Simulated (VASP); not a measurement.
Crystal: Ba3Hg.

```
CELL_PARAMETERS angstrom
-2.49418 2.49418 5.57141
2.49418 -2.49418 5.57141
2.49418 2.49418 -5.57141
ATOMIC_POSITIONS crystal
Ba 0.50000 0.50000 0.00000
Ba 0.25000 0.75000 0.50000
Ba 0.75000 0.25000 0.50000
Hg 0.00000 0.00000 0.00000
```

* Program: VASP 6.6.1
* Task: relaxation of cell and atoms
* Functional: PBE
* Potentials or basis: VASP PAW PBE potentials, release 64 (Ba_sv, Hg_sv_GW)
* Cutoff: 550 eV
* k mesh: 6 × 6 × 6
* Occupations: gaussian, width 0.1 eV
* Spin: no spin polarisation

At the start: pressure 5.8 GPa; volume 34.66 Å³/atom.

Q: Where does the relaxation end?

A: Over 7 steps the energy falls by 158.7 meV/atom and the volume is 45.96 Å³/atom (+32.6 %); space group I4/mmm (No. 139, to 0.1 Å) before and after.

Step by step:
```
step  energy change (eV)  largest force (eV/Å)  pressure (GPa)  volume (Å³)
   1              0.0000                0.0000            5.84       138.64
   2             -0.5604                0.0000            1.42       165.57
   3             -0.6243                0.0000            0.39       177.31
   4             -0.6304                0.0000            0.05       182.16
   5             -0.6305                0.0000           -0.01       183.11
   6             -0.6319                0.0000           -0.02       183.30
   7             -0.6347                0.0000           -0.04       183.84
```

Final structure:
```
Ba Hg
1.0
    -2.73658    2.73658    6.13708
     2.73658   -2.73658    6.13708
     2.73658    2.73658   -6.13708
Ba Hg
3 1
Direct
  0.50000 0.50000 0.00000
  0.25000 0.75000 0.50000
  0.75000 0.25000 0.50000
  0.00000 0.00000 0.00000
```

Caveat: the volume moved by over 15 % at a fixed basis, so the end points are rough.

The PBE cell relaxation behind this (4 atoms in its input) took 20 min (wall time) on one MPI rank of Intel Xeon Platinum 8375C (Ice Lake). Command: `mpirun -np 1 vasp_std > vasp.out`. The host was shared, so the time is rough.
